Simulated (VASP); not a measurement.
# Si2Mo (I4/mmm) in VASP: electric field gradients with PBE

Aim: the electric field gradients of Si2Mo with PBE.

Everything below comes from runs of VASP 6.6.1. Logs are shortened: lines on timing, memory, paths and dates and some standing lists are left out, and cuts for length are marked.

## (1) The cell of the first run

Symmetry: I4/mmm, No. 139, tetragonal system. The conventional cell has a = 3.200 Å, b = 3.200 Å, c = 7.861 Å, α = 90.00°, β = 90.00°, γ = 90.00°. Si (site symmetry 4mm) has 9 Si at 2.61 to 3.20 Å and 5 Mo at 2.62 Å within 3.4 Å. Mo (site symmetry 4/mmm) has 10 Si at 2.62 Å and 4 Mo at 3.20 Å within 3.5 Å.

## (2) Electric field gradients, PBE, non-collinear spin, zero start, spin-orbit coupling

Input file INCAR:

```
  PREC = Accurate
  ENCUT = 400
  EDIFF = 1E-8
  ISMEAR = -1
  SIGMA = 0.08
  LREAL = F
  LASPH = T
  NELM = 200
  ALGO = Normal
  ISIF = 2
  LWAVE = F
  LCHARG = F
  LNONCOLLINEAR = T
  MAGMOM = 0 0 0 0 0 0 0 0 0
  LORBIT = 11
  LSORBIT = T
  GGA_COMPAT = F
  LORBMOM = T
  LMAXMIX = 4
  GGA = PE
  LEFG = T
  NBANDS = 35
  KPAR = 4
```

Input file KPOINTS:

```
Automatic mesh
0
Gamma
  16 16 16
```

Input file POSCAR:

```
Si2Mo
1.0
   -1.6000000000      1.6000000000      3.9305000000
    1.6000000000     -1.6000000000      3.9305000000
    1.6000000000      1.6000000000     -3.9305000000
Si Mo
2 1
Direct
    0.3330000000      0.3330000000      0.0000000000
    0.6670000000      0.6670000000      0.0000000000
    0.0000000000      0.0000000000      0.0000000000
```

Potentials or basis: VASP PAW PBE potentials, release 64 (Si, Mo_sv).

On the command line:

```sh
$ cat potpaw_PBE.64/Si/POTCAR potpaw_PBE.64/Mo_sv/POTCAR > POTCAR
$ mpirun -np 4 vasp_ncl > vasp.out
```

OUTCAR:

```text
PREC = Accurate
   ENCUT = 400
   EDIFF = 1E-8
   ISMEAR = -1
   LREAL = F
   LASPH = T
   NELM = 200
   ISIF = 2
   LNONCOLLINEAR = T
   LORBIT = 11
   LSORBIT = T
   GGA = PE

 ion  position               nearest neighbor table
   1  0.333  0.333  0.000-   2 2.61   2 2.61   2 2.61   2 2.61   3 2.62   3 2.62   3 2.62   3 2.62
                             3 2.62   2 2.63
   2  0.667  0.667  0.000-   1 2.61   1 2.61   1 2.61   1 2.61   3 2.62   3 2.62   3 2.62   3 2.62
                             3 2.62   1 2.63
   3  0.000  0.000  0.000-   2 2.62   1 2.62   2 2.62   1 2.62   2 2.62   1 2.62   1 2.62   2 2.62
                             1 2.62   2 2.62

  LATTYP: Found a body centered tetragonal cell.
 ALAT       =     3.2000000000
 C/A-ratio  =     2.4565625000

  Lattice vectors:

 A1 = (  -1.6000000000,   1.6000000000,   3.9305000000)
 A2 = (   1.6000000000,  -1.6000000000,   3.9305000000)
 A3 = (   1.6000000000,   1.6000000000,  -3.9305000000)

Analysis of symmetry for initial positions (statically):
=====================================================================
 Subroutine PRICEL returns:
 Original cell was already a primitive cell.

 Routine SETGRP: Setting up the symmetry group for a
 body centered tetragonal supercell.

 Subroutine GETGRP returns: Found 16 space group operations
 (whereof 16 operations were pure point group operations)
 out of a pool of 16 trial point group operations.

The static configuration has the point symmetry D_4h.

Analysis of symmetry for dynamics (positions and initial velocities):
=====================================================================
 Subroutine PRICEL returns:
 Original cell was already a primitive cell.

 Routine SETGRP: Setting up the symmetry group for a
 body centered tetragonal supercell.

 Subroutine GETGRP returns: Found 16 space group operations
 (whereof 16 operations were pure point group operations)
 out of a pool of 16 trial point group operations.

The dynamic configuration has the point symmetry D_4h.

Analysis of structural, dynamic, and magnetic symmetry:
=====================================================================
 Subroutine PRICEL returns:
 Original cell was already a primitive cell.

 Routine SETGRP: Setting up the symmetry group for a
 body centered tetragonal supercell.

 Subroutine GETGRP returns: Found 16 space group operations
 (whereof 16 operations were pure point group operations)
 out of a pool of 16 trial point group operations.

The overall configuration has the point symmetry D_4h.

 Subroutine INISYM returns: Found 16 space group operations
 (whereof 16 operations are pure point group operations),
[... 1106 lines left out ...]
 Q  : nuclear electric quadrupole moment in mb (millibarn)
----------------------------------------------------------------------
 ion       Cq(MHz)       eta       Q (mb)
----------------------------------------------------------------------
   1      -0.029       0.000       1.000
   2      -0.029       0.000       1.000
   3      -0.139       0.000       1.000
----------------------------------------------------------------------

 orbital moment (x)

 # of ion     p       d       tot
 ----------------------------------------
  1         0.000   0.000   0.000
  2         0.000   0.000   0.000
  3        -0.000   0.000   0.000
 ----------------------------------------
            0.000   0.000   0.000

 orbital moment (y)

 # of ion     p       d       tot
 ----------------------------------------
  1         0.000   0.000   0.000
  2         0.000   0.000   0.000
  3        -0.000  -0.000  -0.000
 ----------------------------------------
            0.000  -0.000   0.000

 orbital moment (z)

 # of ion     p       d       tot
 ----------------------------------------
  1         0.000   0.000   0.000
  2         0.000   0.000   0.000
  3         0.000   0.000   0.000
 ----------------------------------------
            0.000   0.000   0.000

 Spin-Orbit-Coupling matrix elements

 Ion:    1  E_soc:     -0.0005505
 l=   1
     0.0000000    -0.0000830    -0.0001093
    -0.0000830     0.0000000    -0.0000830
    -0.0001093    -0.0000830     0.0000000
 l=   2
     0.0000000     0.0000000     0.0000000     0.0000000     0.0000000
     0.0000000     0.0000000     0.0000000     0.0000000     0.0000000
     0.0000000     0.0000000     0.0000000     0.0000000     0.0000000
     0.0000000     0.0000000     0.0000000     0.0000000     0.0000000
     0.0000000     0.0000000     0.0000000     0.0000000     0.0000000
 l=   3
     0.0000000     0.0000000     0.0000000     0.0000000     0.0000000     0.0000000     0.0000000
     0.0000000     0.0000000     0.0000000     0.0000000     0.0000000     0.0000000     0.0000000
     0.0000000     0.0000000     0.0000000     0.0000000     0.0000000     0.0000000     0.0000000
     0.0000000     0.0000000     0.0000000     0.0000000     0.0000000     0.0000000     0.0000000
[... 29 lines left out ...]
 l=   2
     0.0000000    -0.0005511     0.0000000    -0.0005511    -0.0021969
    -0.0005511     0.0000000    -0.0015548    -0.0006066    -0.0005444
     0.0000000    -0.0015548     0.0000000    -0.0015548     0.0000000
    -0.0005511    -0.0006066    -0.0015548     0.0000000    -0.0005444
    -0.0021969    -0.0005444     0.0000000    -0.0005444     0.0000000
 l=   3
     0.0000000     0.0000000     0.0000000     0.0000000     0.0000000     0.0000000     0.0000000
     0.0000000     0.0000000     0.0000000     0.0000000     0.0000000     0.0000000     0.0000000
     0.0000000     0.0000000     0.0000000     0.0000000     0.0000000     0.0000000     0.0000000
     0.0000000     0.0000000     0.0000000     0.0000000     0.0000000     0.0000000     0.0000000
     0.0000000     0.0000000     0.0000000     0.0000000     0.0000000     0.0000000     0.0000000
     0.0000000     0.0000000     0.0000000     0.0000000     0.0000000     0.0000000     0.0000000
     0.0000000     0.0000000     0.0000000     0.0000000     0.0000000     0.0000000     0.0000000

 total charge

# of ion       s       p       d       tot
------------------------------------------
    1        0.741   0.878   0.000   1.619
    2        0.741   0.878   0.000   1.619
    3        2.284   6.209   4.175  12.669
--------------------------------------------------
tot          3.766   7.965   4.175  15.906

 magnetization (x)

# of ion       s       p       d       tot
------------------------------------------
    1        0.000  -0.000   0.000  -0.000
    2        0.000  -0.000   0.000  -0.000
    3        0.000  -0.000   0.000   0.000
--------------------------------------------------
tot          0.000  -0.000   0.000  -0.000

 magnetization (y)

# of ion       s       p       d       tot
------------------------------------------
    1        0.000   0.000   0.000   0.000
    2        0.000   0.000   0.000   0.000
    3        0.000   0.000  -0.000  -0.000
--------------------------------------------------
tot          0.000   0.000  -0.000   0.000

 magnetization (z)

# of ion       s       p       d       tot
------------------------------------------
    1        0.000   0.000   0.000   0.000
    2        0.000   0.000   0.000   0.000
    3        0.000   0.000  -0.000  -0.000
--------------------------------------------------
tot          0.000   0.000  -0.000  -0.000
```

Run time: 7.3 min. Hardware: 4 MPI ranks of AMD EPYC 7R13 (Zen 3), shared host; peak memory 0.6 GiB.

What came out:

* Free energy: -23.3511 eV
* Pressure: 2.0 GPa
* Largest force: 0.274 eV/Å
* Net moment: 0.00 μB per cell
* Largest electric field gradient by atom: Si -11.8; Mo -57.6 V/Å²
* Valence electrons inside the program's atomic spheres: Si 1.62; Mo 12.67

Forces on the atoms (eV/Å):
```
Si   0.000  0.000  0.274
Si   0.000  0.000 -0.274
Mo   0.000  0.000  0.000
```

Stress tensor (GPa, compression positive):
```
2.42 0.00 0.00
0.00 2.42 0.00
0.00 0.00 1.26
```

Moments on the atoms (μB; x, y, z):
```
Si  0.00 0.00 0.00
Si  0.00 0.00 0.00
Mo  0.00 0.00 0.00
```

Electric field gradients, principal values (V/Å²):
| atom | least | middle | greatest (by size) |
| --- | --- | --- | --- |
| 1 Si | 5.905 | 5.906 | -11.811 |
| 2 Si | 5.905 | 5.906 | -11.811 |
| 3 Mo | 28.815 | 28.819 | -57.634 |

Caveat: without QUAD_EFG the Cq values of the log hold for a quadrupole moment of 1 mb, not for the nuclei.
